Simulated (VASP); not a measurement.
Set up this calculation in VASP 6.6.1, as the native input.

```
Task                   : single point
Functional             : r2SCAN
Potentials or basis    : VASP PAW PBE potentials, release 64 (Al, N, Ga_d)
Cutoff                 : 660 eV
k mesh                 : 8 × 8 × 6
Occupations            : gaussian, width 0.01 eV
Spin                   : no spin polarisation
Dipole correction      : no
Further INCAR settings : ALGO = Normal; EDIFF = 1e-06; NBANDS = 21
```

The system is AlGaN2.

```
CELL_PARAMETERS angstrom
2.92256 0.00000 0.00000
0.00000 2.92256 0.00000
0.00000 0.00000 4.13723
ATOMIC_POSITIONS crystal
Al 0.00000 0.00000 0.00000
N 0.00000 0.00000 0.50000
N 0.50000 0.50000 0.00000
Ga 0.50000 0.50000 0.50000
```

These files were run (other wordings do the same):

POSCAR

```
AlGaN2
1.0
    2.9225649810      0.0000000000      0.0000000000
    0.0000000000      2.9225649810      0.0000000000
    0.0000000000      0.0000000000      4.1372294600
Al N Ga
1 2 1
Direct
    0.0000000000      0.0000000000      0.0000000000
    0.0000000000      0.0000000000      0.5000000000
    0.5000000000      0.5000000000      0.0000000000
    0.5000000000      0.5000000000      0.5000000000
```

INCAR.step1

```
PREC     = Accurate       # precision mode
ENCUT    = 660            # plane-wave cutoff, eV
ISMEAR   = 0              # smearing method
SIGMA    = 0.01           # smearing width, eV
LREAL    = F              # projectors in reciprocal space
LASPH    = T              # aspherical terms in the spheres
NELM     = 120            # most SCF steps
NBANDS   = 21             # bands
GGA      = PE             # functional
ALGO     = Normal         # electronic algorithm
EDIFF    = 1E-5           # SCF threshold, eV
LWAVE    = T              # write WAVECAR
LCHARG   = F              # write CHGCAR
GGA_COMPAT= F
```

INCAR.step2

```
PREC     = Accurate       # precision mode
ENCUT    = 660            # plane-wave cutoff, eV
EDIFF    = 1E-6           # SCF threshold, eV
ISMEAR   = 0              # smearing method
SIGMA    = 0.01           # smearing width, eV
LREAL    = F              # projectors in reciprocal space
LASPH    = T              # aspherical terms in the spheres
NELM     = 120            # most SCF steps
ALGO     = Normal         # electronic algorithm
ISIF     = 2              # what is computed and relaxed
LWAVE    = F              # write WAVECAR
LCHARG   = F              # write CHGCAR
METAGGA  = R2SCAN         # meta-GGA
LMIXTAU  = T            
NBANDS   = 21             # bands
ISTART   = 1            
GGA_COMPAT= F
```

KPOINTS

```
regular mesh
0
Gamma
  8 8 6
```

Potentials or basis: VASP PAW PBE potentials, release 64 (Al, N, Ga_d).

Command:

```bash
$ cat potpaw_PBE.64/Al/POTCAR potpaw_PBE.64/N/POTCAR potpaw_PBE.64/Ga_d/POTCAR > POTCAR
$ cp INCAR.step1 INCAR
$ mpirun -np 1 vasp_std > vasp.out
$ cp INCAR.step2 INCAR
$ mpirun -np 1 vasp_std > vasp.out
```

It gave:

```
Pressure               : 0.5 GPa
Band gap on the k mesh : 1.72 eV (least direct gap 2.92 eV)
```

Caveat: the PAW data sets were made with another functional, which shifts forces and pressure a little.

Run time: 3.2 min on 1 thread of Intel(R) Xeon(R) Processor (Emerald Rapids) (shared host), peak memory 0.21 GiB.
